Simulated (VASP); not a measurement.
Write the native input for VASP 6.6.1 that does the following.

| Quantity | Value |
| --- | --- |
| Task | single point |
| Functional | PBE |
| Potentials or basis | VASP PAW PBE potentials, release 64 (Be, C) |
| Cutoff | 520 eV |
| k mesh | 21 × 21 × 12 |
| Occupations | gaussian, width 0.1 eV |
| Spin | no spin polarisation |
| Dipole correction | no |
| Further INCAR settings | ALGO = Normal; EDIFF = 1e-06; NBANDS = 12 |

The structure of BeC2 lies in POSCAR:

```
BeC2
1.0
    2.4708792072      0.0000000000      0.0000000000
   -1.2354396036      2.1398441631      0.0000000000
    0.0000000000      0.0000000000      3.6983673567
Be C
1 2
Direct
    0.0000000000      0.0000000000      0.5000000000
    0.6666666667      0.3333333333      0.9275133737
    0.3333333333      0.6666666667      0.0724866263
```

One way to write it, as run:

INCAR

```
SYSTEM = BeC2
ALGO = Normal
EDIFF = 1E-6
ENCUT = 520
GGA = PE
ISIF = 2
ISMEAR = 0
LASPH = .True.
LCHARG = .False.
LREAL = .False.
LWAVE = .False.
NBANDS = 12
NELM = 80
PREC = Accurate
SIGMA = 0.1
```

KPOINTS

```
k-points
0
Gamma
  21 21 12
  0 0 0
```

Potentials or basis: VASP PAW PBE potentials, release 64 (Be, C).

Run with:

```bash
$ cat potpaw_PBE.64/Be/POTCAR potpaw_PBE.64/C/POTCAR > POTCAR
$ mpirun -np 1 vasp_std > vasp.out
```

Results of the run:

| Property | Result |
| --- | --- |
| Pressure | 0.5 GPa |
| Largest force | 0.017 eV/Å |
| Band gap on the k mesh | zero (band 5 reaches 9.96 eV, above the bottom of band 6 at 9.54 eV) |

Wall time 72 s on 1 thread of Intel(R) Xeon(R) Platinum 8488C (Sapphire Rapids), with other jobs on the host, peak memory 0.22 GiB.
